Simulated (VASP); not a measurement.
# SiAu (L11 type) (R-3m) in VASP: electric field gradients with PBE

Aim: the electric field gradients of SiAu (L11 type) with PBE.

Everything below comes from runs of VASP 6.6.1. Logs are shortened: lines on timing, memory, paths and dates and some standing lists are left out, and cuts for length are marked.

## Step 1: The cell of the first run

Symmetry: R-3m, No. 166, trigonal system. The conventional cell has a = 3.297 Å, b = 3.297 Å, c = 10.851 Å, α = 90.00°, β = 90.00°, γ = 120.00°. Within 3.5 Å of Au (site symmetry -3m) lie 6 Si at 2.63 Å and 6 Au at 3.30 Å. Si (site symmetry -3m) has 6 Au at 2.63 Å and 6 Si at 3.30 Å within 3.5 Å.

## Step 2: Electric field gradients, PBE, non-collinear spin, zero start, spin-orbit coupling

Contents of INCAR:

```
SYSTEM = SiAu
PREC     = Accurate       ! precision mode
ENCUT    = 400            ! plane-wave cutoff, eV
EDIFF    = 1E-8           ! SCF threshold, eV
ISMEAR   = -1             ! smearing method
SIGMA    = 0.08           ! smearing width, eV
LREAL    = .False.        ! projectors in reciprocal space
LASPH    = .True.         ! aspherical terms in the spheres
NELM     = 200            ! most SCF steps
ALGO     = Normal         ! electronic algorithm
ISIF     = 2              ! what is computed and relaxed
LWAVE    = .False.        ! write WAVECAR
LCHARG   = .False.        ! write CHGCAR
LNONCOLLINEAR= .True.         ! non-collinear magnetism
MAGMOM   = 0 0 0 0 0 0    ! initial moments
LORBIT   = 11             ! projections on sites
LSORBIT  = .True.         ! spin-orbit coupling
GGA_COMPAT= .False.      
LORBMOM  = .True.       
LMAXMIX  = 4              ! l up to which the mixer works
GGA      = PE             ! functional
LEFG     = .True.       
NBANDS   = 27             ! bands
```

Contents of KPOINTS:

```
Automatic mesh
0
Gamma
  15 15 15
  0 0 0
```

Contents of POSCAR:

```
SiAu
1.0
    1.6482809970     -0.9516354773      3.6168697693
    0.0000000000      1.9032709546      3.6168697693
   -1.6482809970     -0.9516354773      3.6168697693
Au Si
1 1
Direct
    0.0000000000      0.0000000000      0.0000000000
    0.5000000000      0.5000000000      0.5000000000
```

Potentials or basis: VASP PAW PBE potentials, release 64 (Au, Si).

The run is started by

```sh
cat potpaw_PBE.64/Au/POTCAR potpaw_PBE.64/Si/POTCAR > POTCAR
mpirun -np 1 vasp_ncl > vasp.out
```

OUTCAR:

```text
SYSTEM = SiAu
   PREC = Accurate
   ENCUT = 400
   EDIFF = 1E-8
   ISMEAR = -1
   LREAL = .False.
   LASPH = .True.
   NELM = 200
   ISIF = 2
   LNONCOLLINEAR = .True.
   LORBIT = 11
   LSORBIT = .True.
   GGA = PE

 ion  position               nearest neighbor table
   1  0.000  0.000  0.000-   2 2.63   2 2.63   2 2.63   2 2.63   2 2.63   2 2.63
   2  0.500  0.500  0.500-   1 2.63   1 2.63   1 2.63   1 2.63   1 2.63   1 2.63

  LATTYP: Found a trigonal (rhomboedric) cell.
 ALAT       =     4.0870756360
 COS(alpha) =     0.6747126689

  Lattice vectors:

 A1 = (   1.6482809970,  -0.9516354773,   3.6168697693)
 A2 = (   0.0000000000,   1.9032709546,   3.6168697693)
 A3 = (  -1.6482809970,  -0.9516354773,   3.6168697693)

Analysis of symmetry for initial positions (statically):
=====================================================================
 Subroutine PRICEL returns:
 Original cell was already a primitive cell.

 Routine SETGRP: Setting up the symmetry group for a
 trigonal (rhombohedral) supercell.

 Subroutine GETGRP returns: Found 12 space group operations
 (whereof 12 operations were pure point group operations)
 out of a pool of 12 trial point group operations.

The static configuration has the point symmetry D_3d.

Analysis of symmetry for dynamics (positions and initial velocities):
=====================================================================
 Subroutine PRICEL returns:
 Original cell was already a primitive cell.

 Routine SETGRP: Setting up the symmetry group for a
 trigonal (rhombohedral) supercell.

 Subroutine GETGRP returns: Found 12 space group operations
 (whereof 12 operations were pure point group operations)
 out of a pool of 12 trial point group operations.

The dynamic configuration has the point symmetry D_3d.

Analysis of structural, dynamic, and magnetic symmetry:
=====================================================================
 Subroutine PRICEL returns:
 Original cell was already a primitive cell.

 Routine SETGRP: Setting up the symmetry group for a
 trigonal (rhombohedral) supercell.

 Subroutine GETGRP returns: Found 12 space group operations
 (whereof 12 operations were pure point group operations)
 out of a pool of 12 trial point group operations.

The overall configuration has the point symmetry D_3d.

 Subroutine INISYM returns: Found 12 space group operations
 (whereof 12 operations are pure point group operations),
 and found     1 'primitive' translations

----------------------------------------------------------------------------------------

                                     Primitive cell

  volume of cell :      34.0397

  direct lattice vectors                    reciprocal lattice vectors
     1.648280997 -0.951635477  3.616869769     0.303346335 -0.175137088  0.092160723
     0.000000000  1.903270955  3.616869769     0.000000000  0.350274177  0.092160723
    -1.648280997 -0.951635477  3.616869769    -0.303346335 -0.175137088  0.092160723

  length of vectors
     4.087075636  4.087075636  4.087075636     0.362195524  0.362195524  0.362195524

  position of ions in fractional coordinates (direct lattice)
     0.000000000  0.000000000  0.000000000
     0.500000000  0.500000000  0.500000000

  ion indices of the primitive-cell ions
   primitive index   ion index
                 1           1
                 2           2

----------------------------------------------------------------------------------------

 KPOINTS: Automatic mesh

Automatic generation of k-mesh.
 Grid dimensions read from file:
 generate k-points for:   15   15   15

[... 849 lines left out ...]
  in kB       12.5321784     12.5321784     20.8211800      0.0000000     -0.0000000      0.0000000
  external PRESSURE =      15.2951789 kB  Pullay stress =       0.0000000 kB

 VOLUME and BASIS-vectors are now :
 -----------------------------------------------------------------------------
  energy-cutoff  :      400.00
  volume of cell :       34.04
      direct lattice vectors                 reciprocal lattice vectors
     1.648280997 -0.951635477  3.616869769     0.303346335 -0.175137088  0.092160723
     0.000000000  1.903270955  3.616869769     0.000000000  0.350274177  0.092160723
    -1.648280997 -0.951635477  3.616869769    -0.303346335 -0.175137088  0.092160723

 POSITION                                       TOTAL-FORCE (eV/Angst)
 -----------------------------------------------------------------------------------
      0.00000      0.00000      0.00000         0.000000      0.000000      0.000000
      0.00000      0.00000      5.42530        -0.000000     -0.000000      0.000000
 -----------------------------------------------------------------------------------
    total drift:                                0.000000     -0.000000      0.000000

  FREE ENERGIE OF THE ION-ELECTRON SYSTEM (eV)
  ---------------------------------------------------
  free  energy   TOTEN  =        -8.6880109896 eV

  energy  without entropy=       -8.6724930890  energy(sigma->0) =       -8.68025204

 Electric field gradients (V/A^2)
---------------------------------------------------------------------
 ion       V_xx      V_yy      V_zz      V_xy      V_xz      V_yz
---------------------------------------------------------------------
   1     155.515   155.515  -311.031    -0.000    -0.000     0.000
   2      15.633    15.633   -31.265     0.000    -0.000    -0.000
---------------------------------------------------------------------

 Electric field gradients after diagonalization (V/A^2)
 (convention: |V_zz| > |V_xx| > |V_yy|)
----------------------------------------------------------------------
 ion       V_xx      V_yy      V_zz     asymmetry (V_yy - V_xx)/ V_zz
----------------------------------------------------------------------
   1     155.515   155.515  -311.031       0.000
   2      15.633    15.633   -31.265       0.000
----------------------------------------------------------------------

           NMR quadrupolar parameters

 Cq : quadrupolar parameter    Cq=e*Q*V_zz/h
 eta: asymmetry parameters     (V_yy - V_xx)/ V_zz
 Q  : nuclear electric quadrupole moment in mb (millibarn)
----------------------------------------------------------------------
 ion       Cq(MHz)       eta       Q (mb)
----------------------------------------------------------------------
   1      -0.752       0.000       1.000
   2      -0.076       0.000       1.000
----------------------------------------------------------------------

 orbital moment (x)

 # of ion     p       d       tot
 ----------------------------------------
  1         0.000   0.000   0.000
  2         0.000   0.000   0.000
 ----------------------------------------
            0.000   0.000   0.000

 orbital moment (y)

 # of ion     p       d       tot
 ----------------------------------------
  1         0.000   0.000   0.000
  2         0.000   0.000   0.000
 ----------------------------------------
            0.000   0.000   0.000

 orbital moment (z)

 # of ion     p       d       tot
 ----------------------------------------
  1         0.000   0.000   0.000
  2         0.000   0.000   0.000
 ----------------------------------------
            0.000   0.000   0.000

 Spin-Orbit-Coupling matrix elements

 Ion:    1  E_soc:     -0.6270820
 l=   1
     0.0000000    -0.0378875    -0.0286129
    -0.0378875     0.0000000    -0.0378875
    -0.0286129    -0.0378875     0.0000000
 l=   2
     0.0000000    -0.0144280     0.0000000    -0.0144280    -0.0506085
    -0.0144280     0.0000000    -0.0427871    -0.0152584    -0.0144280
     0.0000000    -0.0427871     0.0000000    -0.0427871     0.0000000
    -0.0144280    -0.0152584    -0.0427871     0.0000000    -0.0144280
    -0.0506085    -0.0144280     0.0000000    -0.0144280     0.0000000
 l=   3
     0.0000000     0.0000000     0.0000000     0.0000000     0.0000000     0.0000000     0.0000000
     0.0000000     0.0000000     0.0000000     0.0000000     0.0000000     0.0000000     0.0000000
     0.0000000     0.0000000     0.0000000     0.0000000     0.0000000     0.0000000     0.0000000
     0.0000000     0.0000000     0.0000000     0.0000000     0.0000000     0.0000000     0.0000000
     0.0000000     0.0000000     0.0000000     0.0000000     0.0000000     0.0000000     0.0000000
     0.0000000     0.0000000     0.0000000     0.0000000     0.0000000     0.0000000     0.0000000
     0.0000000     0.0000000     0.0000000     0.0000000     0.0000000     0.0000000     0.0000000

 Ion:    2  E_soc:     -0.0000802
 l=   1
     0.0000000    -0.0000199    -0.0000004
    -0.0000199     0.0000000    -0.0000199
    -0.0000004    -0.0000199     0.0000000
 l=   2
     0.0000000     0.0000000     0.0000000     0.0000000     0.0000000
     0.0000000     0.0000000     0.0000000     0.0000000     0.0000000
     0.0000000     0.0000000     0.0000000     0.0000000     0.0000000
     0.0000000     0.0000000     0.0000000     0.0000000     0.0000000
     0.0000000     0.0000000     0.0000000     0.0000000     0.0000000
 l=   3
     0.0000000     0.0000000     0.0000000     0.0000000     0.0000000     0.0000000     0.0000000
     0.0000000     0.0000000     0.0000000     0.0000000     0.0000000     0.0000000     0.0000000
     0.0000000     0.0000000     0.0000000     0.0000000     0.0000000     0.0000000     0.0000000
     0.0000000     0.0000000     0.0000000     0.0000000     0.0000000     0.0000000     0.0000000
     0.0000000     0.0000000     0.0000000     0.0000000     0.0000000     0.0000000     0.0000000
     0.0000000     0.0000000     0.0000000     0.0000000     0.0000000     0.0000000     0.0000000
     0.0000000     0.0000000     0.0000000     0.0000000     0.0000000     0.0000000     0.0000000

 total charge

# of ion       s       p       d       tot
------------------------------------------
    1        0.710   0.447   8.628   9.784
    2        0.806   0.713   0.000   1.519
--------------------------------------------------
tot          1.516   1.160   8.628  11.303

 magnetization (x)

# of ion       s       p       d       tot
------------------------------------------
    1       -0.000   0.000   0.000   0.000
    2       -0.000  -0.000   0.000  -0.000
--------------------------------------------------
tot         -0.000   0.000   0.000   0.000

 magnetization (y)

# of ion       s       p       d       tot
------------------------------------------
    1        0.000  -0.000   0.000   0.000
    2        0.000   0.000   0.000   0.000
--------------------------------------------------
tot          0.000  -0.000   0.000   0.000

 magnetization (z)

# of ion       s       p       d       tot
------------------------------------------
    1        0.000   0.000   0.000   0.000
    2        0.000   0.000   0.000   0.000
--------------------------------------------------
tot          0.000   0.000   0.000   0.000
```

Wall time 17 min (1 thread of Oxide Virtual Turin-like, shared host); peak memory 0.43 GiB.

What came out:

```
Free energy                                           : -8.6880 eV
Pressure                                              : 1.5 GPa
Net moment                                            : 0.00 μB per cell
Largest electric field gradient by atom               : Au -311.0; Si -31.3 V/Å²
Valence electrons inside the program's atomic spheres : Au 9.78; Si 1.52
```

Moments on the atoms (μB; x, y, z):
```
Au  0.00 0.00 0.00
Si  0.00 0.00 0.00
```

Electric field gradients, principal values (V/Å²):
```
atom    least   middle  greatest (by size)
1 Au  155.515  155.515            -311.031
2 Si   15.633   15.633             -31.265
```

Caveat: without QUAD_EFG the Cq values of the log hold for a quadrupole moment of 1 mb, not for the nuclei.
